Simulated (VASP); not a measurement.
Set up this calculation in VASP 6.6.1, as the native input.

- Task: single point
- Functional: PBE
- Potentials or basis: VASP PAW PBE potentials, release 64 (Sn_d, Te)
- Cutoff: 500 eV
- k mesh: 6 × 6 × 6
- Occupations: gaussian, width 0.01 eV
- Spin: no spin polarisation
- Dipole correction: no
- Further INCAR settings: ALGO = Normal; EDIFF = 1e-06; NBANDS = 17

The structure of SnTe lies in POSCAR:

```
SnTe
1.0
   -0.0000000061      3.2073989126      3.2073989004
    3.2073988822      0.0000000122      3.2073988822
    3.2073989004      3.2073989126     -0.0000000061
Sn Te
1 1
Direct
    0.0000000000      0.0000000000      0.0000000000
    0.5000000000      0.5000000000      0.5000000000
```

The input as run:

INCAR

```
ALGO = Normal ; EDIFF = 1E-6
ENCUT = 500 ; GGA = PE
GGA_COMPAT = F ; ISIF = 2
ISMEAR = 0 ; LASPH = T
LCHARG = F ; LREAL = F
LWAVE = F ; NBANDS = 17
NELM = 120 ; PREC = Accurate
SIGMA = 0.01
```

KPOINTS

```
k-points
0
Gamma
  6 6 6
```

Potentials or basis: VASP PAW PBE potentials, release 64 (Sn_d, Te).

Run with:

```console
$ cat potpaw_PBE.64/Sn_d/POTCAR potpaw_PBE.64/Te/POTCAR > POTCAR
$ mpirun -np 1 vasp_std > vasp.out
```

Results of the run:

- Pressure: -0.1 GPa
- Band gap on the k mesh: 0.06 eV

Caveat: semilocal functionals underestimate gaps, and a narrow one can read as zero; spin-orbit coupling is left out, which moves the levels of the heavy elements.

It took 22 s on 1 thread of Intel Xeon 8481C (shared host), peak memory 0.2 GiB.
